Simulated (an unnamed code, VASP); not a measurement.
# Two plane-wave programs on TiO2

INCAR

```
PREC     = Accurate       # precision mode
ENCUT    = 600            # plane-wave cutoff, eV
EDIFF    = 1E-6           # SCF threshold, eV
ISMEAR   = -1             # smearing method
SIGMA    = 0.05           # smearing width, eV
LREAL    = False          # projectors in reciprocal space
LASPH    = True           # aspherical terms in the spheres
NELM     = 60             # most SCF steps
ALGO     = Normal         # electronic algorithm
ISIF     = 3              # what is computed and relaxed
LWAVE    = False          # write WAVECAR
LCHARG   = False          # write CHGCAR
GGA      = PE             # functional
IBRION   = 2              # ionic algorithm
NSW      = 60             # ionic steps
EDIFFG   = -0.01          # ionic threshold
```

File KPOINTS:

```
Automatic mesh
0
Gamma
  10 10 10
```

Contents of POSCAR:

```
TiO2
1.0
   -1.8921000000      1.8921000000      4.7573000000
    1.8921000000     -1.8921000000      4.7573000000
    1.8921000000      1.8921000000     -4.7573000000
Ti O
2 4
Direct
    0.7500000000      0.2500000000      0.5000000000
    0.0000000000      0.0000000000      0.0000000000
    0.7919000000      0.7919000000      0.0000000000
    0.5419000000      0.0419000000      0.5000000000
    0.9581000000      0.4581000000      0.5000000000
    0.2081000000      0.2081000000      0.0000000000
```

The input input.yaml:

```yaml
crystal:
  lattice:
    - [-1.8921, 1.8921, 4.7573]
    - [1.8921, -1.8921, 4.7573]
    - [1.8921, 1.8921, -4.7573]
  atoms:
    - { symbol: Ti, position: [0.75, 0.25, 0.5] }
    - { symbol: Ti, position: [0.0, 0.0, 0.0] }
    - { symbol: O, position: [0.7919, 0.7919, 0.0] }
    - { symbol: O, position: [0.5419, 0.0419, 0.5] }
    - { symbol: O, position: [0.9581, 0.4581, 0.5] }
    - { symbol: O, position: [0.2081, 0.2081, 0.0] }
hamiltonian:
  xc: pbe
  pseudopotentials: { kind: paw }
kpoints:
  mp_grid: { grid: [10, 10, 10] }
scf:
  occupations: { method: fermi_dirac, width: 0.05 }
output:
  forces: true
  stress: true
  eigenvalues: true
relax:
  f_tol: 0.01
  max_steps: 40
  cell: { stress_tol: 0.05 }
```

Alike in both runs: task relaxation of cell and atoms; functional PBE; k mesh 10 × 10 × 10; occupations fermi-dirac, width 0.05 eV; no spin polarisation.

|  | VASP | unnamed code |
| --- | --- | --- |
| version | VASP 6.6.1 | unnamed code |
| potentials or method | VASP PAW PBE potentials, release 64 (Ti_sv, O) | unnamed-code PAW |
| plane-wave cutoff (eV) | 600 | 420 |
| valence electrons in the cell | 48 | 48 |

```tsv
	VASP	unnamed code	unnamed code less VASP
gap on the k mesh at the Fermi level, each at its own relaxed structure (eV)	2.11	2.13	+0.030
relaxed volume (Å³/atom)	11.69	11.66	-0.026
relaxed length of the cell vector where the two differ most in proportion (Å)	5.548	5.543	-0.0047
```

Noted on the unnamed code's run: the plane-wave basis is chosen anew once the cell has moved, so the energies of steps on either side of that aren't comparable.

Time and hardware:

- unnamed code: 41 s of wall time on 2 threads of an Arm Neoverse V2, started by `dft run input.yaml --threads 2 --pin off --max-ram 5632MiB --backend cpu --events-out ev --progress --plain --runs-dir out`.

Each time is that of a single run on a shared host, so it is rough. The unnamed code's time covers its whole relaxation, of 7 steps. The unnamed code was a development build. These times show the scale of the cost.
